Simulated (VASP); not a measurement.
Write the native input for VASP 6.6.1 that does the following.

```yaml
Task: single point
Functional: r2SCAN
Potentials_or_basis: VASP PAW PBE potentials, release 64 (Ru_pv, Se)
Cutoff: 550 eV
k_mesh: 6 × 6 × 6
Occupations: gaussian, width 0.05 eV
Spin: collinear spin, ferromagnetic start
Starting_moments: "[2.37, 0.04] μB"
Hubbard_terms: Ru d U = 2.0 eV
Dipole_correction: no
Further_INCAR_settings: ALGO = Normal; EDIFF = 1e-06; NBANDS = 21
```

The system is RuSe.

```xyz
2
Lattice="0.0000 2.6776 2.6776 2.6776 0.0000 2.6776 2.6776 2.6776 0.0000" Properties=species:S:1:pos:R:3 pbc="T T T"
Ru    2.6776    2.6776    2.6776
Se    0.0000    0.0000    0.0000
```

The input as run:

POSCAR

```
RuSe
1.0
    0.0000000000      2.6776164100      2.6776164100
    2.6776164100      0.0000000000      2.6776164100
    2.6776164100      2.6776164100      0.0000000000
Ru Se
1 1
Direct
    0.5000000000      0.5000000000      0.5000000000
    0.0000000000      0.0000000000      0.0000000000
```

INCAR.step1

```
SYSTEM = RuSe
PREC = Accurate
ENCUT = 550
ISMEAR = 0
SIGMA = 0.05
LREAL = .FALSE.
LASPH = .TRUE.
NELM = 200
ISPIN = 2
MAGMOM = 2.37 0.04
LMAXMIX = 4
LDAU = .TRUE.
LDAUTYPE = 2
LDAUL = 2 -1
LDAUU = 2 0
LDAUJ = 0 0
NBANDS = 21
GGA = PE
ALGO = Normal
EDIFF = 1E-5
LWAVE = .TRUE.
LCHARG = .FALSE.
GGA_COMPAT = .FALSE.
```

INCAR.step2

```
SYSTEM = RuSe
PREC = Accurate
ENCUT = 550
EDIFF = 1E-6
ISMEAR = 0
SIGMA = 0.05
LREAL = .FALSE.
LASPH = .TRUE.
NELM = 200
ALGO = Normal
ISIF = 2
LWAVE = .FALSE.
LCHARG = .FALSE.
ISPIN = 2
MAGMOM = 2.37 0.04
LORBIT = 11
LMAXMIX = 4
LDAU = .TRUE.
LDAUTYPE = 2
LDAUL = 2 -1
LDAUU = 2 0
LDAUJ = 0 0
LDAUPRINT = 1
METAGGA = R2SCAN
LMIXTAU = .TRUE.
NBANDS = 21
ISTART = 1
GGA_COMPAT = .FALSE.
```

KPOINTS

```
regular mesh
0
G
  6 6 6
  0 0 0
```

Potentials or basis: VASP PAW PBE potentials, release 64 (Ru_pv, Se).

The run is started by

```bash
$ cat potpaw_PBE.64/Ru_pv/POTCAR potpaw_PBE.64/Se/POTCAR > POTCAR
$ cp INCAR.step1 INCAR
$ mpirun -np 1 vasp_std > vasp.out
$ cp INCAR.step2 INCAR
$ mpirun -np 1 vasp_std > vasp.out
```

It gave:

| Property | Result |
| --- | --- |
| Pressure | -4.4 GPa |
| Net moment | 2.44 μB per cell |
| Site moments | Ru +2.28; Se +0.05 μB |
| Valence electrons inside the program's atomic spheres | Ru 12.34; Se 3.89 |

Caveat: the cell stands under tension; the PAW data sets were made with another functional, which shifts forces and pressure a little.

Run time: 87 s on 1 thread of Intel Xeon 8481C (shared host), peak memory 0.21 GiB.
